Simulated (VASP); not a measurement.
# Tl3B2As3 (P4mm) in VASP: single point with PBE

Aim: the single point of Tl3B2As3 with PBE.

Program: VASP 6.6.1. These are calculated values, not measurements. Logs are shortened: lines on timing, memory, paths and dates and some standing lists are left out, and cuts for length are marked.

## 1. The cell of the first run

It takes space group P4mm (No. 99, tetragonal). Conventional cell: a = 5.086 Å, b = 5.086 Å, c = 7.162 Å, α = 90.00°, β = 90.00°, γ = 90.00°. Within 3.6 Å of Tl (site symmetry 2mm) lie 1 B at 2.76 Å and 4 As at 2.81 to 2.86 Å and 4 Tl at 3.60 Å. Tl (site symmetry 4mm) has 4 B at 2.55 Å and 1 As at 2.94 Å within 3.4 Å. B (site symmetry 2mm) has 3 Tl at 2.55 to 2.76 Å and 4 As at 2.64 to 2.99 Å within 3.4 Å. As (site symmetry 4mm) has 1 As at 2.30 Å and 4 B at 2.64 Å within 3.0 Å. Within 3.8 Å of As (site symmetry 4mm) lie 5 Tl at 2.86 to 2.94 Å. As (site symmetry 4mm) has 1 As at 2.30 Å and 4 Tl at 2.81 Å and 4 B at 2.99 Å within 3.0 Å.

The cell was generated, and may not be a known phase.

## 2. Single point, PBE

INCAR

```
SYSTEM = Tl3B2As3
PREC = Accurate
ENCUT = 500
EDIFF = 1E-6
ISMEAR = 0
SIGMA = 0.2
LREAL = .FALSE.
LASPH = .TRUE.
NELM = 120
ALGO = Normal
ISIF = 2
LWAVE = .FALSE.
LCHARG = .FALSE.
GGA = PE
NBANDS = 40
GGA_COMPAT = .FALSE.
```

KPOINTS

```
Automatic mesh
0
G
  3 3 2
  0 0 0
```

POSCAR

```
Tl3B2As3
1.0
    5.0862437564      0.0000000000      0.0000000000
    0.0000000000      5.0862437564      0.0000000000
    0.0000000000      0.0000000000      7.1618982297
Tl B As
3 2 3
Direct
    0.5000000000      0.0000000000      1.0552766879
    0.0000000000      0.5000000000      1.0552766879
    0.0000000000      0.0000000000      0.4632998242
    0.5000000000      0.0000000000      0.4411739126
    0.0000000000      0.5000000000      0.4411739126
    0.5000000000      0.5000000000      0.5421165651
    0.0000000000      0.0000000000      0.8731488114
    0.5000000000      0.5000000000      0.2205685785
```

Potentials or basis: VASP PAW PBE potentials, release 64 (Tl_d, B, As).

On the command line:

```console
cat potpaw_PBE.64/Tl_d/POTCAR potpaw_PBE.64/B/POTCAR potpaw_PBE.64/As/POTCAR > POTCAR
mpirun -np 1 vasp_std > vasp.out
```

OUTCAR:

```text
SYSTEM = Tl3B2As3
   PREC = Accurate
   ENCUT = 500
   EDIFF = 1E-6
   ISMEAR = 0
   LREAL = .FALSE.
   LASPH = .TRUE.
   NELM = 120
   ISIF = 2
   GGA = PE

 ion  position               nearest neighbor table
   1  0.500  0.000  0.055-   4 2.76   8 2.81   8 2.81   7 2.86   7 2.86   2 3.60   2 3.60   2 3.60
                             2 3.60   3 3.87   3 3.87
   2  0.000  0.500  0.055-   5 2.76   8 2.81   8 2.81   7 2.86   7 2.86   1 3.60   1 3.60   1 3.60
                             1 3.60   3 3.87   3 3.87
   3  0.000  0.000  0.463-   4 2.55   5 2.55   5 2.55   4 2.55   7 2.94   2 3.87   2 3.87   1 3.87
                             1 3.87
   4  0.500  0.000  0.441-   3 2.55   3 2.55   1 2.76
   5  0.000  0.500  0.441-   3 2.55   3 2.55   2 2.76
   6  0.500  0.500  0.542-   8 2.30
   7  0.000  0.000  0.873-   1 2.86   2 2.86   2 2.86   1 2.86   3 2.94
   8  0.500  0.500  0.221-   6 2.30   2 2.81   1 2.81   1 2.81   2 2.81

  LATTYP: Found a simple tetragonal cell.
 ALAT       =     5.0862437564
 C/A-ratio  =     1.4080918204

  Lattice vectors:

 A1 = (   5.0862437564,   0.0000000000,   0.0000000000)
 A2 = (   0.0000000000,   5.0862437564,   0.0000000000)
 A3 = (   0.0000000000,   0.0000000000,   7.1618982297)

Analysis of symmetry for initial positions (statically):
=====================================================================
 Subroutine PRICEL returns:
 Original cell was already a primitive cell.

 Routine SETGRP: Setting up the symmetry group for a
 simple tetragonal supercell.

 Subroutine GETGRP returns: Found  8 space group operations
 (whereof  8 operations were pure point group operations)
 out of a pool of 16 trial point group operations.

The static configuration has the point symmetry C_4v.

Analysis of symmetry for dynamics (positions and initial velocities):
=====================================================================
 Subroutine PRICEL returns:
 Original cell was already a primitive cell.

 Routine SETGRP: Setting up the symmetry group for a
 simple tetragonal supercell.

 Subroutine GETGRP returns: Found  8 space group operations
 (whereof  8 operations were pure point group operations)
 out of a pool of 16 trial point group operations.

The dynamic configuration has the point symmetry C_4v.

 Subroutine INISYM returns: Found  8 space group operations
 (whereof  8 operations are pure point group operations),
 and found     1 'primitive' translations

----------------------------------------------------------------------------------------

                                     Primitive cell

  volume of cell :     185.2774

  direct lattice vectors                    reciprocal lattice vectors
     5.086243756  0.000000000  0.000000000     0.196608745  0.000000000  0.000000000
     0.000000000  5.086243756  0.000000000     0.000000000  0.196608745  0.000000000
     0.000000000  0.000000000  7.161898230     0.000000000  0.000000000  0.139627787

  length of vectors
     5.086243756  5.086243756  7.161898230     0.196608745  0.196608745  0.139627787

  position of ions in fractional coordinates (direct lattice)
     0.500000000  0.000000000  0.055276688
     0.000000000  0.500000000  0.055276688
     0.000000000  0.000000000  0.463299824
     0.500000000  0.000000000  0.441173913
     0.000000000  0.500000000  0.441173913
     0.500000000  0.500000000  0.542116565
     0.000000000  0.000000000  0.873148811
     0.500000000  0.500000000  0.220568578

  ion indices of the primitive-cell ions
   primitive index   ion index
                 1           1
                 2           2
                 3           3
                 4           4
                 5           5
                 6           6
                 7           7
                 8           8

----------------------------------------------------------------------------------------

 KPOINTS: Automatic mesh

Automatic generation of k-mesh.
 Grid dimensions read from file:
 generate k-points for:    3    3    2

 Generating k-lattice:

  Cartesian coordinates                     Fractional coordinates (reciprocal lattice)
     0.065536248  0.000000000  0.000000000     0.333333333  0.000000000  0.000000000
     0.000000000  0.065536248  0.000000000     0.000000000  0.333333333  0.000000000
     0.000000000  0.000000000  0.069813893     0.000000000  0.000000000  0.500000000

  Length of vectors
     0.065536248  0.065536248  0.069813893

  Shift w.r.t. Gamma in fractional coordinates (k-lattice)
     0.000000000  0.000000000  0.000000000

 Subroutine IBZKPT returns following result:
 ===========================================

 Found      6 irreducible k-points:

 Following reciprocal coordinates:
            Coordinates               Weight
  0.000000  0.000000  0.000000      1.000000
  0.333333  0.000000  0.000000      4.000000
  0.333333  0.333333  0.000000      4.000000
  0.000000  0.000000  0.500000      1.000000
  0.333333  0.000000  0.500000      4.000000
  0.333333  0.333333  0.500000      4.000000
   k-points           NKPTS =      6   k-points in BZ     NKDIM =      6   number of bands    NBANDS=     40
   number of dos      NEDOS =    301   number of ions     NIONS =      8
   total plane-waves  NPLWV =  86400
   dimension x,y,z NGX =    40 NGY =   40 NGZ =   54
   dimension x,y,z NGXF=    80 NGYF=   80 NGZF=  108
   ions per type =               3   2   3
   NGX,Y,Z   is equivalent  to a cutoff of  13.07, 13.07, 12.53 a.u.
   NGXF,Y,Z  is equivalent  to a cutoff of  26.15, 26.15, 25.07 a.u.
 SYSTEM =  Tl3B2As3
   PREC   = accura    normal or accurate (medium, high low for compatibility)
   ISTART =      0    job   : 0-new  1-cont  2-samecut
   ICHARG =      2    charge: 1-file 2-atom 10-const
   ISPIN  =      1    spin polarized calculation?
   LNONCOLLINEAR =      F non collinear calculations
   LSORBIT =      F    spin-orbit coupling
   LASPH  =      T    aspherical Exc in radial PAW
   ENCUT  =  500.0 eV  36.75 Ry    6.06 a.u.   9.27  9.27 13.06*2*pi/ulx,y,z
   NELM   =    120;   NELMIN=  2; NELMDL= -5     # of ELM steps
   EDIFF  = 0.1E-05   stopping-criterion for ELM
   LREAL  =      F    real-space projection
   EDIFFG = 0.1E-04   stopping-criterion for IOM
   NSW    =      0    number of steps for IOM
   IBRION =     -1    ionic relax: 0-MD 1-quasi-New 2-CG
   NFREE  =      0    steps in history (QN), initial steepest desc. (CG)
   ISIF   =      2    stress and relaxation
   ISYM   =      2    0-nonsym 1-usesym 2-fastsym
   POTIM  = 0.5000    time-step for ionic-motion
   TEBEG  =    0.0;   TEEND  =   0.0 temperature during run
   PSTRESS=    0.0 pullay stress
   NELECT =      60.0000    total number of electrons
   NUPDOWN=      -1.0000    fix difference up-down
   EMIN   =  10.00;   EMAX   =-10.00  energy-range for DOS
   EFERMI =   0.00;   METHOD = LEGACY
   ISMEAR =     0;   SIGMA  =   0.20  broadening in eV -4-tet -1-fermi 0-gaus
   EFERMI_NEDOS =   21; number of points for ismear=-14 and -15
   IALGO  =     38    algorithm
   IMIX   =      4    mixing-type and parameters
     AMIX     =   0.40;   BMIX     =  1.00
     AMIX_MAG =   1.60;   BMIX_MAG =  1.00
  volume/ion in A,a.u.               =      23.16       156.29
  Fermi-wavevector in a.u.,A,eV,Ry     =   1.124219  2.124467 17.195986  1.263869
  Thomas-Fermi vector in A             =   2.260890
   LORBIT       =      0    0 simple, 1 ext, 2 COOP (PROOUT), +10 PAW based schemes
   GGA     = PE    functional components
   LHFCALC =     F    Hartree Fock is set to
   AEXX    =    0.0000 exact exchange contribution
   IVDW    =     0    specifies the selected vdW correction
   LEPSILON=     F    determine dielectric tensor
   LRPA    =     F    only Hartree local field effects (RPA)
 non-spin polarized calculation
 Gauss-broadening in eV      SIGMA  =   0.20
  energy-cutoff  :      500.00
  volume of cell :      185.28
 maximum number of plane-waves:      4730
 NGX is ok and might be reduce to    40

 number of electron      60.0000016 magnetization

 Free energy of the ion-electron system (eV)
  ---------------------------------------------------
  ext. energy  EPLUGINS =         0.00000000
  ---------------------------------------------------
  free energy    TOTEN  =       -27.17324007 eV

  energy without entropy =      -27.13354845  energy(sigma->0) =      -27.15339426

 E-fermi :   4.3473     XC(G=0):  -9.6469

 val. band max:        4.1387465148   @ k =   0.3333   0.0000   0.0000
 cond. band min:       4.4214207732   @ k =   0.3333   0.0000   0.0000
 fundamental gap:      0.2826742583
 Fermi energy:         4.3473097335

 k-point     1 :       0.0000    0.0000    0.0000
  band No.  band energies     occupation
      1      -8.5143      2.00000
      2      -7.6013      2.00000
      3      -7.1199      2.00000
      4      -7.0235      2.00000
      5      -6.8723      2.00000
      6      -6.8723      2.00000
[... 32 lines left out ...]
     39       9.1101      0.00000
     40       9.8064      0.00000

 k-point     2 :       0.3333    0.0000    0.0000
  band No.  band energies     occupation
      1      -8.3179      2.00000
      2      -7.4432      2.00000
      3      -6.9623      2.00000
      4      -6.9075      2.00000
      5      -6.8215      2.00000
      6      -6.8052      2.00000
[... 32 lines left out ...]
     39       8.8851      0.00000
     40       9.0911      0.00000

 k-point     3 :       0.3333    0.3333    0.0000
  band No.  band energies     occupation
      1      -8.1910      2.00000
      2      -7.3478      2.00000
      3      -6.9706      2.00000
      4      -6.8706      2.00000
      5      -6.8534      2.00000
      6      -6.8072      2.00000
[... 32 lines left out ...]
     39       8.7642      0.00000
     40       9.2847      0.00000

 k-point     4 :       0.0000    0.0000    0.5000
  band No.  band energies     occupation
      1      -8.4812      2.00000
      2      -7.5364      2.00000
      3      -7.1119      2.00000
      4      -7.0234      2.00000
      5      -6.8666      2.00000
      6      -6.8666      2.00000
[... 32 lines left out ...]
     39       9.1585      0.00000
     40       9.3451      0.00000

 k-point     5 :       0.3333    0.0000    0.5000
  band No.  band energies     occupation
      1      -8.3020      2.00000
      2      -7.4075      2.00000
      3      -6.9483      2.00000
      4      -6.9074      2.00000
      5      -6.8177      2.00000
      6      -6.8107      2.00000
[... 32 lines left out ...]
     39       9.1430      0.00000
     40       9.6227      0.00000

 k-point     6 :       0.3333    0.3333    0.5000
  band No.  band energies     occupation
      1      -8.1891      2.00000
      2      -7.3430      2.00000
      3      -6.9707      2.00000
      4      -6.8815      2.00000
      5      -6.8525      2.00000
      6      -6.8071      2.00000
[... 32 lines left out ...]
     39       8.4666      0.00000
     40       9.0151      0.00000

------------------------ aborting loop because EDIFF is reached ----------------------------------------

  FORCE on cell =-STRESS in cart. coord.  units (eV):
  Direction    XX          YY          ZZ          XY          YZ          ZX
  --------------------------------------------------------------------------------------
  -------------------------------------------------------------------------------------
  Total        0.0009000      0.0009000      0.1449259      0.0000000      0.0000000      0.0000000
  in kB        0.0077824      0.0077824      1.2532395      0.0000000      0.0000000      0.0000000
  external PRESSURE =       0.4229348 kB  Pullay stress =       0.0000000 kB

 VOLUME and BASIS-vectors are now :
 -----------------------------------------------------------------------------
  energy-cutoff  :      500.00
  volume of cell :      185.28
      direct lattice vectors                 reciprocal lattice vectors
     5.086243756  0.000000000  0.000000000     0.196608745  0.000000000  0.000000000
     0.000000000  5.086243756  0.000000000     0.000000000  0.196608745  0.000000000
     0.000000000  0.000000000  7.161898230     0.000000000  0.000000000  0.139627787

 POSITION                                       TOTAL-FORCE (eV/Angst)
 -----------------------------------------------------------------------------------
      2.54312      0.00000      0.39589        -0.000000     -0.000000      0.003505
      0.00000      2.54312      0.39589         0.000000     -0.000000      0.003505
      0.00000      0.00000      3.31811         0.000000     -0.000000      0.012206
      2.54312      0.00000      3.15964         0.000000     -0.000000     -0.001824
      0.00000      2.54312      3.15964         0.000000     -0.000000     -0.001824
      2.54312      2.54312      3.88258         0.000000     -0.000000      0.078511
      0.00000      0.00000      6.25340         0.000000      0.000000     -0.031246
      2.54312      2.54312      1.57969         0.000000      0.000000     -0.062833
 -----------------------------------------------------------------------------------
    total drift:                               -0.000000      0.000000      0.000744

  FREE ENERGIE OF THE ION-ELECTRON SYSTEM (eV)
  ---------------------------------------------------
  free  energy   TOTEN  =       -27.1732400686 eV

  energy  without entropy=      -27.1335484523  energy(sigma->0) =      -27.15339426
```

It took 69 s on 1 thread of Intel Xeon (Emerald Rapids), shared host; peak memory 0.29 GiB.

Results:

```
Free energy            : -27.1732 eV
Pressure               : 0.0 GPa
Largest force          : 0.079 eV/Å
Band gap on the k mesh : zero (bands 30 and 31 overlap by 1.97 eV)
```

Forces in eV/Å, atoms in the order of the input:
```
Tl   0.000  0.000  0.004
Tl   0.000  0.000  0.004
Tl   0.000  0.000  0.012
B    0.000  0.000 -0.002
B    0.000  0.000 -0.002
As   0.000  0.000  0.079
As   0.000  0.000 -0.031
As   0.000  0.000 -0.063
```

Levels at points of the mesh, in eV from the Fermi level:
| k point | band 26 | band 27 | band 28 | band 29 | band 30 | band 31 | band 32 | band 33 |
| --- | --- | --- | --- | --- | --- | --- | --- | --- |
| (0.00, 0.00, 0.00) | -2.01 | -2.01 | -0.78 | -0.78 | 0.37 | 0.37 | 0.53 | 0.60 |
| (0.00, 0.00, 0.50) | -2.51 | -1.71 | -1.05 | -0.27 | -0.27 | 0.22 | 0.22 | 0.25 |

Caveat: the k points lie up to 0.44 Å⁻¹ apart, too coarse for converged energies and pressures of a metal; spin-orbit coupling is left out, which moves the levels of the heavy elements.

The gap in the log of VASP goes by the Fermi energy; the results here count the filled bands.